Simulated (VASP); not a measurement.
# InP in VASP: relaxation of the atoms with PBE

Aim: the relaxation of the atoms of InP with PBE.

All numbers are computed with VASP 6.6.1; they aren't measurements. Logs are shortened: lines on timing, memory, paths and dates and some standing lists are left out, and cuts for length are marked.

### 1 The cell of the first run

The cell holds a slab with vacuum, 12 atoms: a = 4.214 Å, b = 5.960 Å, c = 25.536 Å, α = 90.00°, β = 90.00°, γ = 90.00°.

### 2 Relaxation of the atoms, PBE

Contents of INCAR:

```
SYSTEM = InP
PREC     = Accurate       ! precision mode
ENCUT    = 520            ! plane-wave cutoff, eV
EDIFF    = 1E-6           ! SCF threshold, eV
ISMEAR   = 0              ! smearing method
SIGMA    = 0.05           ! smearing width, eV
LREAL    = .FALSE.        ! projectors in reciprocal space
LASPH    = .TRUE.         ! aspherical terms in the spheres
NELM     = 80             ! most SCF steps
ALGO     = Normal         ! electronic algorithm
ISIF     = 2              ! what is computed and relaxed
LWAVE    = .FALSE.        ! write WAVECAR
LCHARG   = .FALSE.        ! write CHGCAR
LDIPOL   = .TRUE.       
IDIPOL   = 3            
DIPOL    = 0.5 0.5 0.500
GGA      = PE             ! functional
IBRION   = 2              ! ionic algorithm
NSW      = 80             ! ionic steps
EDIFFG   = -0.02          ! ionic threshold
KPAR     = 8
```

Contents of KPOINTS:

```
Automatic mesh
0
G
  8 6 1
  0 0 0
```

Contents of POSCAR:

```
InP
1.0
    4.2142065355      0.0000000000      0.0000000000
    0.0000000000      5.9597880371      0.0000000000
    0.0000000000      0.0000000000     25.5355163387
In P
6 6
Direct
    0.5000000000      0.5000000000      0.2937085705
    0.0000000000      0.0000000000      0.3762251423
    0.5000000000      0.5000000000      0.4587417141
    0.0000000000      0.0000000000      0.5412582859
    0.5000000000      0.5000000000      0.6237748577
    0.0000000000      0.0000000000      0.7062914295
    0.0000000000      0.2500000000      0.2937085705
    0.5000000000      0.7500000000      0.3762251423
    0.0000000000      0.2500000000      0.4587417141
    0.5000000000      0.7500000000      0.5412582859
    0.0000000000      0.2500000000      0.6237748577
    0.5000000000      0.7500000000      0.7062914295
```

Potentials or basis: VASP PAW PBE potentials, release 64 (In_d, P).

On the command line:

```console
$ cat potpaw_PBE.64/In_d/POTCAR potpaw_PBE.64/P/POTCAR > POTCAR
$ mpirun -np 8 vasp_std > vasp.out
```

OUTCAR:

```text
SYSTEM = InP
   PREC = Accurate
   ENCUT = 520
   EDIFF = 1E-6
   ISMEAR = 0
   LREAL = .FALSE.
   LASPH = .TRUE.
   NELM = 80
   ISIF = 2
   GGA = PE
   IBRION = 2
   NSW = 80
   EDIFFG = -0.02

 ion  position               nearest neighbor table
   1  0.500  0.500  0.294-   8 2.58   7 2.58   7 2.58
   2  0.000  0.000  0.376-   7 2.58   9 2.58   8 2.58   8 2.58
   3  0.500  0.500  0.459-   8 2.58  10 2.58   9 2.58   9 2.58
   4  0.000  0.000  0.541-   9 2.58  11 2.58  10 2.58  10 2.58
   5  0.500  0.500  0.624-  10 2.58  12 2.58  11 2.58  11 2.58
   6  0.000  0.000  0.706-  11 2.58  12 2.58  12 2.58
   7  0.000  0.250  0.294-   2 2.58   1 2.58   1 2.58
   8  0.500  0.750  0.376-   1 2.58   3 2.58   2 2.58   2 2.58
   9  0.000  0.250  0.459-   2 2.58   4 2.58   3 2.58   3 2.58
  10  0.500  0.750  0.541-   3 2.58   5 2.58   4 2.58   4 2.58
  11  0.000  0.250  0.624-   4 2.58   6 2.58   5 2.58   5 2.58
  12  0.500  0.750  0.706-   5 2.58   6 2.58   6 2.58

  LATTYP: Found a simple orthorhombic cell.
 ALAT       =     4.2142065355
 B/A-ratio  =     1.4142135624
 C/A-ratio  =     6.0593889083

  Lattice vectors:

 A1 = (   4.2142065355,   0.0000000000,   0.0000000000)
 A2 = (   0.0000000000,   5.9597880371,   0.0000000000)
 A3 = (   0.0000000000,   0.0000000000,  25.5355163387)

Analysis of symmetry for initial positions (statically):
=====================================================================
 Subroutine PRICEL returns:
 Original cell was already a primitive cell.

 Routine SETGRP: Setting up the symmetry group for a
 simple orthorhombic supercell.

 Subroutine GETGRP returns: Found  4 space group operations
 (whereof  2 operations were pure point group operations)
 out of a pool of  8 trial point group operations.

The static configuration has the point symmetry C_1h.
 The point group associated with its full space group is C_2v.

Analysis of symmetry for dynamics (positions and initial velocities):
=====================================================================
 Subroutine PRICEL returns:
 Original cell was already a primitive cell.

 Routine SETGRP: Setting up the symmetry group for a
 simple orthorhombic supercell.

 Subroutine GETGRP returns: Found  4 space group operations
 (whereof  2 operations were pure point group operations)
 out of a pool of  8 trial point group operations.

The dynamic configuration has the point symmetry C_1h.
 The point group associated with its full space group is C_2v.

 Subroutine INISYM returns: Found  4 space group operations
 (whereof  2 operations are pure point group operations),
 and found     1 'primitive' translations

----------------------------------------------------------------------------------------

                                     Primitive cell

  volume of cell :     641.3444

  direct lattice vectors                    reciprocal lattice vectors
     4.214206535  0.000000000  0.000000000     0.237292594  0.000000000  0.000000000
     0.000000000  5.959788037  0.000000000     0.000000000  0.167791202  0.000000000
     0.000000000  0.000000000 25.535516339     0.000000000  0.000000000  0.039161143

  length of vectors
     4.214206535  5.959788037 25.535516339     0.237292594  0.167791202  0.039161143

  position of ions in fractional coordinates (direct lattice)
     0.500000000  0.500000000  0.293708571
     0.000000000  0.000000000  0.376225142
     0.500000000  0.500000000  0.458741714
     0.000000000  0.000000000  0.541258286
     0.500000000  0.500000000  0.623774858
     0.000000000  0.000000000  0.706291429
     0.000000000  0.250000000  0.293708571
     0.500000000  0.750000000  0.376225142
     0.000000000  0.250000000  0.458741714
     0.500000000  0.750000000  0.541258286
     0.000000000  0.250000000  0.623774858
[... 87 lines left out ...]
   IBRION =      2    ionic relax: 0-MD 1-quasi-New 2-CG
   NFREE  =      1    steps in history (QN), initial steepest desc. (CG)
   ISIF   =      2    stress and relaxation
   ISYM   =      2    0-nonsym 1-usesym 2-fastsym
   POTIM  = 0.5000    time-step for ionic-motion
   TEBEG  =    0.0;   TEEND  =   0.0 temperature during run
   PSTRESS=    0.0 pullay stress
   NELECT =     108.0000    total number of electrons
   NUPDOWN=      -1.0000    fix difference up-down
   EMIN   =  10.00;   EMAX   =-10.00  energy-range for DOS
   EFERMI =   0.00;   METHOD = LEGACY
   ISMEAR =     0;   SIGMA  =   0.05  broadening in eV -4-tet -1-fermi 0-gaus
   EFERMI_NEDOS =   21; number of points for ismear=-14 and -15
   IALGO  =     38    algorithm
   IMIX   =      4    mixing-type and parameters
     AMIX     =   0.40;   BMIX     =  1.00
     AMIX_MAG =   1.60;   BMIX_MAG =  1.00
  volume/ion in A,a.u.               =      53.45       360.67
  Fermi-wavevector in a.u.,A,eV,Ry     =   0.904036  1.708380 11.119781  0.817281
  Thomas-Fermi vector in A             =   2.027434
   LORBIT       =      0    0 simple, 1 ext, 2 COOP (PROOUT), +10 PAW based schemes
   GGA     = PE    functional components
   LHFCALC =     F    Hartree Fock is set to
   AEXX    =    0.0000 exact exchange contribution
   IVDW    =     0    specifies the selected vdW correction
   LEPSILON=     F    determine dielectric tensor
   LRPA    =     F    only Hartree local field effects (RPA)
 conjugate gradient relaxation of ions
 non-spin polarized calculation
 Gauss-broadening in eV      SIGMA  =   0.05
  energy-cutoff  :      520.00
  volume of cell :      641.34
 maximum number of plane-waves:     17324
 NGX is ok and might be reduce to    32

--------------------------------------- Ionic step        1  -------------------------------------------

 number of electron     108.0000031 magnetization

 Free energy of the ion-electron system (eV)
  ---------------------------------------------------
  ext. energy  EPLUGINS =         0.00000000
  ---------------------------------------------------
  free energy    TOTEN  =       -47.45628351 eV

  energy without entropy =      -47.45628351  energy(sigma->0) =      -47.45628351

------------------------ aborting loop because EDIFF is reached ----------------------------------------

  FORCE on cell =-STRESS in cart. coord.  units (eV):
  Direction    XX          YY          ZZ          XY          YZ          ZX
  --------------------------------------------------------------------------------------
  -------------------------------------------------------------------------------------
  Total       -2.4952460     -2.4828549      0.6029112      0.0000000      0.0000000      0.0000000
  in kB       -6.2335102     -6.2025552      1.5061654      0.0000000      0.0000000      0.0000000
  external PRESSURE =      -3.6433000 kB  Pullay stress =       0.0000000 kB
[... 33 lines left out ...]
--------------------------------------- Ionic step        2  -------------------------------------------

 number of electron     108.0000012 magnetization

 E-fermi :   0.0887     XC(G=0):  -5.0425

 val. band max:       -0.1681373141   @ k =   0.0000   0.1667   0.0000
 cond. band min:       0.3942459348   @ k =   0.0000   0.0000   0.0000
 fundamental gap:      0.5623832489
 Fermi energy:         0.0886696025

 k-point     1 :       0.0000    0.0000    0.0000
  band No.  band energies     occupation
      1     -14.4647      2.00000
      2     -14.4527      2.00000
      3     -14.4473      2.00000
      4     -14.4470      2.00000
      5     -14.4282      2.00000
      6     -14.3649      2.00000
[... 1414 lines left out ...]
  FREE ENERGIE OF THE ION-ELECTRON SYSTEM (eV)
  ---------------------------------------------------
  free  energy   TOTEN  =       -48.1854132250 eV

  energy  without entropy=      -48.1854132250  energy(sigma->0) =      -48.18541322

[... ionic steps 4 to 15 ...]

--------------------------------------- Ionic step       16  -------------------------------------------

 number of electron     108.0000029 magnetization

------------------------ aborting loop because EDIFF is reached ----------------------------------------
[... 41 lines left out ...]
--------------------------------------- Ionic step       17  -------------------------------------------

 number of electron     108.0000029 magnetization

 dipolmoment           0.000000      0.000000      0.000000 electrons x Angstroem

------------------------ aborting loop because EDIFF is reached ----------------------------------------

  FORCE on cell =-STRESS in cart. coord.  units (eV):
  Direction    XX          YY          ZZ          XY          YZ          ZX
  --------------------------------------------------------------------------------------
  -------------------------------------------------------------------------------------
  Total       -2.0895484     -0.9654927     -0.4015540      0.0000000      0.0000000      0.0000000
  in kB       -5.2200149     -2.4119501     -1.0031439      0.0000000      0.0000000      0.0000000
  external PRESSURE =      -2.8783696 kB  Pullay stress =       0.0000000 kB
[... 33 lines left out ...]
--------------------------------------- Ionic step       18  -------------------------------------------

 number of electron     108.0000030 magnetization

 dipolmoment           0.000000      0.000000     -0.000000 electrons x Angstroem

 Free energy of the ion-electron system (eV)
  ---------------------------------------------------
  ext. energy  EPLUGINS =         0.00000000
  ---------------------------------------------------
  free energy    TOTEN  =       -48.63469784 eV

  energy without entropy =      -48.63469784  energy(sigma->0) =      -48.63469784

 E-fermi :  -0.0627     XC(G=0):  -4.9931

 val. band max:       -0.3157161333   @ k =   0.0000   0.0000   0.0000
 cond. band min:       0.6777110498   @ k =   0.0000   0.0000   0.0000
 fundamental gap:      0.9934271830
 Fermi energy:        -0.0626552156

 k-point     1 :       0.0000    0.0000    0.0000
  band No.  band energies     occupation
      1     -14.6340      2.00000
      2     -14.6337      2.00000
      3     -14.5462      2.00000
      4     -14.5359      2.00000
      5     -14.4884      2.00000
      6     -14.4787      2.00000
[... 1329 lines left out ...]
     63       3.9661      0.00000
     64       3.9661      0.00000

------------------------ aborting loop because EDIFF is reached ----------------------------------------

 vacuum level on the upper side and lower side of the slab       (xc-potential included)        -0.009        -0.009

  FORCE on cell =-STRESS in cart. coord.  units (eV):
  Direction    XX          YY          ZZ          XY          YZ          ZX
  --------------------------------------------------------------------------------------
  -------------------------------------------------------------------------------------
  Total       -2.0528162     -0.8822128     -0.2833422      0.0000000      0.0000000      0.0000000
  in kB       -5.1282523     -2.2039038     -0.7078326      0.0000000      0.0000000      0.0000000
  external PRESSURE =      -2.6799962 kB  Pullay stress =       0.0000000 kB
[... 27 lines left out ...]
  FREE ENERGIE OF THE ION-ELECTRON SYSTEM (eV)
  ---------------------------------------------------
  free  energy   TOTEN  =       -48.6346978392 eV

  energy  without entropy=      -48.6346978392  energy(sigma->0) =      -48.63469784

 reached required accuracy - stopping structural energy minimisation

 vacuum level on the upper side and lower side of the slab         4.861         4.861
```

It took 29 min on 8 MPI ranks of Intel Xeon 6975P-C (Granite Rapids), shared host; peak memory 1.1 GiB.

Results:

```
Free energy                  : -48.6347 eV
Energy gained by relaxing    : 98.2 meV/atom
Ionic steps                  : 18
Largest force after relaxing : 0.014 eV/Å
Band gap on the k mesh       : 0.99 eV
```

Forces on the atoms (eV/Å):
```
In   0.000 -0.001  0.008
In   0.000 -0.005  0.009
In   0.000 -0.013  0.005
In   0.000 -0.013 -0.005
In   0.000 -0.005 -0.009
In   0.000 -0.001 -0.008
P    0.000  0.009  0.007
P    0.000  0.002 -0.007
P    0.000  0.008  0.006
P    0.000  0.008 -0.006
P    0.000  0.002  0.007
P    0.000  0.009 -0.007
```

The path:
```tsv
step	energy change (eV)	largest force (eV/Å)	pressure (GPa)
1	0.0000	1.5040	-0.36
2	-0.3331	1.2152	-0.31
3	-0.7291	0.7853	-0.14
4	-0.9831	0.5174	-0.30
5	-1.0951	0.3037	-0.46
6	-1.1334	0.2102	-0.42
7	-1.1336	0.2170	-0.41
8	-1.1524	0.1764	-0.40
9	-1.1584	0.1457	-0.38
10	-1.1713	0.0875	-0.36
11	-1.1738	0.1191	-0.33
12	-1.1767	0.0446	-0.30
13	-1.1768	0.0336	-0.30
14	-1.1777	0.0209	-0.30
15	-1.1779	0.0289	-0.30
16	-1.1782	0.0210	-0.28
17	-1.1782	0.0234	-0.29
18	-1.1784	0.0137	-0.27
```

Final structure:
```xyz
12
Lattice="4.2142 0.0000 0.0000 0.0000 5.9598 0.0000 0.0000 0.0000 25.5355" Properties=species:S:1:pos:R:3 pbc="T T T"
In    2.1071    2.6650    7.9449
In    0.0000    0.1041    9.4922
In    2.1071    3.0753   11.7688
In    0.0000    0.0954   13.7667
In    2.1071    3.0840   16.0433
In    0.0000    5.6448   17.5906
P     0.0000    1.4205    7.2607
P     2.1071    4.5733    9.6367
P     0.0000    1.5712   11.6616
P     2.1071    4.5511   13.8739
P     0.0000    1.5934   15.8988
P     2.1071    4.4004   18.2748
```

Caveat: spin-orbit coupling is left out, which moves the levels of the heavy elements.
